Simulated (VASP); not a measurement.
**Al3Co4H: relaxation of the atoms with PBEsol**

The system is Al3Co4H, a slab with vacuum.

```
Co Al H
1.0
     2.82259    0.00000    0.00000
     0.00000    2.82259    0.00000
     0.00000    0.00000   27.46776
Co Al H
4 3 1
Direct
  0.50000 0.50000 0.30945
  0.50000 0.50000 0.41221
  0.50000 0.50000 0.51388
  0.50000 0.50000 0.61312
  0.00000 0.00000 0.36083
  0.00000 0.00000 0.46347
  0.00000 0.00000 0.56718
  0.50000 0.50000 0.67064
```

```json
{
  "Program": "VASP 6.6.1",
  "Task": "relaxation of the atoms",
  "Functional": "PBEsol",
  "Potentials or basis": "VASP PAW PBE potentials, release 64 (Co, Al, H)",
  "Cutoff": "520 eV",
  "k mesh": "10 × 10 × 1",
  "Occupations": "gaussian, width 0.1 eV",
  "Spin": "no spin polarisation",
  "Dipole correction": "yes",
  "Atoms held fixed (from 0)": "[0, 4, 1]",
  "Further INCAR settings": "ALGO = Normal; EDIFF = 1e-06; IBRION = 2; EDIFFG = -0.03; NSW = 90"
}
```

| Property | Result |
| --- | --- |
| Energy gained by relaxing | 13.5 meV/atom |
| Ionic steps | 15 |
| Band gap on the k mesh | zero (bands 23 and 24 overlap by 1.26 eV) |

The path:
```
step  energy change (eV)  largest force on free atoms (eV/Å)  pressure (GPa)
   1              0.0000                              1.8429           -1.84
   2             -0.0885                              0.5755           -1.82
   3             -0.0965                              0.1259           -1.86
   4             -0.0965                              0.1563           -1.84
   5             -0.0982                              0.1445           -1.89
   6             -0.1000                              0.1167           -1.97
   7             -0.1017                              0.0858           -2.07
   8             -0.1028                              0.1714           -2.19
   9             -0.1037                              0.1083           -2.22
  10             -0.1047                              0.1841           -2.30
  11             -0.1059                              0.1461           -2.34
  12             -0.1076                              0.0629           -2.48
  13             -0.1077                              0.0675           -2.52
  14             -0.1079                              0.0422           -2.53
  15             -0.1079                              0.0270           -2.53
```

Final structure:
```
Co Al H
1.0
     2.82259    0.00000    0.00000
     0.00000    2.82259    0.00000
     0.00000    0.00000   27.46776
Co Al H
4 3 1
Direct
  0.50000 0.50000 0.30945
  0.50000 0.50000 0.41221
  0.50000 0.50000 0.51480
  0.50000 0.50000 0.61898
  0.00000 0.00000 0.36083
  0.00000 0.00000 0.46414
  0.00000 0.00000 0.56896
  0.50000 0.50000 0.67282
```

Levels at points of the mesh, in eV from the Fermi level:
```csv
k point,band 22,band 23,band 24,band 25,band 26,band 27
"(0.00, 0.00, 0.00)",-0.25,-0.25,0.07,0.11,1.00,2.35
"(0.50, 0.00, 0.00)",-0.26,-0.18,-0.14,0.11,0.44,0.52
"(0.50, 0.50, 0.00)",0.56,0.92,0.92,2.18,2.77,2.77
```

It took 20 min on 1 thread of Intel(R) Xeon(R) 6975P-C (Granite Rapids) (shared host), peak memory 0.42 GiB.

Caveat: the PAW data sets were made with another functional, which shifts forces and pressure a little; the run has no spin polarisation. Spin polarisation is off, so any magnetic state and its effect on volume and gap are missing.
